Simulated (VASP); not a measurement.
**Si3N: single point with PBE+D3(BJ)**

The system is Si3N, a slab with vacuum.

```
Si N
1.0
     3.81552    0.00000    0.00000
    -1.90776    3.30433    0.00000
     0.00000    0.00000   25.79138
Si N
6 2
Direct
  0.66667 0.33333 0.15509
  0.33333 0.66667 0.18598
  0.33333 0.66667 0.27748
  0.66667 0.33333 0.30703
  0.66667 0.33333 0.39974
  0.33333 0.66667 0.42616
  0.33333 0.16667 0.54636
  0.33333 0.16667 0.58901
```

```json
{
  "Program": "VASP 6.6.1",
  "Task": "single point",
  "Functional": "PBE",
  "Dispersion": "D3(BJ)",
  "Potentials or basis": "VASP PAW PBE potentials, release 64 (Si, N_h)",
  "Cutoff": "1000 eV",
  "k mesh": "9 × 9 × 1",
  "Occupations": "gaussian, width 0.05 eV",
  "Spin": "no spin polarisation",
  "Dipole correction": "yes",
  "Further INCAR settings": "ALGO = Normal; EDIFF = 1e-06; NBANDS = 27; NELMDL = -8"
}
```

| Quantity | Value |
| --- | --- |
| Largest force | 0.579 eV/Å |
| Band gap on the k mesh | zero (bands 17 and 18 overlap by 0.08 eV) |
| Dispersion energy per atom | -0.226 eV |

Forces on the atoms (eV/Å):
```
Si   0.010  0.006  0.477
Si   0.005  0.003 -0.579
Si  -0.007 -0.004  0.115
Si  -0.011 -0.007  0.010
Si  -0.009 -0.005  0.006
Si   0.020  0.012 -0.033
N   -0.010 -0.006 -0.517
N    0.002  0.001  0.521
```

Levels at points of the mesh, in eV from the Fermi level:
| k point | band 15 | band 16 | band 17 | band 18 | band 19 | band 20 |
| --- | --- | --- | --- | --- | --- | --- |
| (0.00, 0.00, 0.00) | -0.65 | -0.02 | -0.02 | 0.89 | 1.48 | 2.53 |

It took 23 min on 1 thread of Intel(R) Xeon(R) Platinum 8175M CPU @ 2.50GHz (Skylake/Cascade Lake) (shared host), peak memory 1.1 GiB.
